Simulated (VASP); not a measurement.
Set up this calculation in VASP 6.6.1, as the native input.

- Task: single point
- Functional: HSE06
- Potentials or basis: VASP PAW PBE potentials, release 64 (Ra_sv, S)
- Cutoff: 400 eV
- k mesh: 4 × 4 × 4
- Occupations: gaussian, width 0.05 eV
- Spin: no spin polarisation
- Dipole correction: no
- Grid for exact exchange (PRECFOCK): Normal
- Further INCAR settings: ALGO = Normal; EDIFF = 1e-06; NBANDS = 15
- Share of exact exchange: 0.25
- Screening parameter: 0.2079 1/Å

Crystal: RaS.

```
Ra S
1.0
     0.03300    3.29993    3.29993
     3.33293    0.00000    3.33293
     3.29993    3.29993    0.03300
Ra S
1 1
Direct
  0.50000 0.50000 0.50000
  0.00000 0.00000 0.00000
```

These files were run (other wordings do the same):

POSCAR

```
RaS
1.0
    0.0329993212      3.2999321160      3.2999321160
    3.3329314372      0.0000000000      3.3329314372
    3.2999321160      3.2999321160      0.0329993212
Ra S
1 1
Direct
    0.5000000000      0.5000000000      0.5000000000
    0.0000000000      0.0000000000      0.0000000000
```

INCAR.step1

```
SYSTEM = RaS
PREC = Accurate
ENCUT = 400
EDIFF = 1E-5
ISMEAR = 0
SIGMA = 0.05
LREAL = .False.
LASPH = .True.
NELM = 120
ALGO = Normal
ISIF = 2
LWAVE = .True.
LCHARG = .False.
GGA = PE
NBANDS = 15
GGA_COMPAT = .False.
```

INCAR.step2

```
SYSTEM = RaS
PREC = Accurate
ENCUT = 400
EDIFF = 1E-6
ISMEAR = 0
SIGMA = 0.05
LREAL = .False.
LASPH = .True.
NELM = 120
ALGO = Normal
ISIF = 2
LWAVE = .False.
LCHARG = .False.
GGA = PE
LHFCALC = .True.
HFSCREEN = 0.2079
PRECFOCK = Normal
ISTART = 1
NBANDS = 15
GGA_COMPAT = .False.
```

KPOINTS

```
regular mesh
0
Gamma
  4 4 4
  0 0 0
```

Potentials or basis: VASP PAW PBE potentials, release 64 (Ra_sv, S).

Launch:

```console
$ cat potpaw_PBE.64/Ra_sv/POTCAR potpaw_PBE.64/S/POTCAR > POTCAR
$ cp INCAR.step1 INCAR
$ mpirun -np 1 vasp_std > vasp.out
$ cp INCAR.step2 INCAR
$ mpirun -np 1 vasp_std > vasp.out
```

Results of the run:

```yaml
Pressure: -0.1 GPa
Band_gap_on_the_k_mesh: 3.31 eV
```

Caveat: the PAW data sets were made with another functional, which shifts forces and pressure a little; spin-orbit coupling is left out, which moves the levels of the heavy elements.

Wall time 19 min on 1 thread of Intel Xeon 8259CL (shared host), peak memory 0.29 GiB.
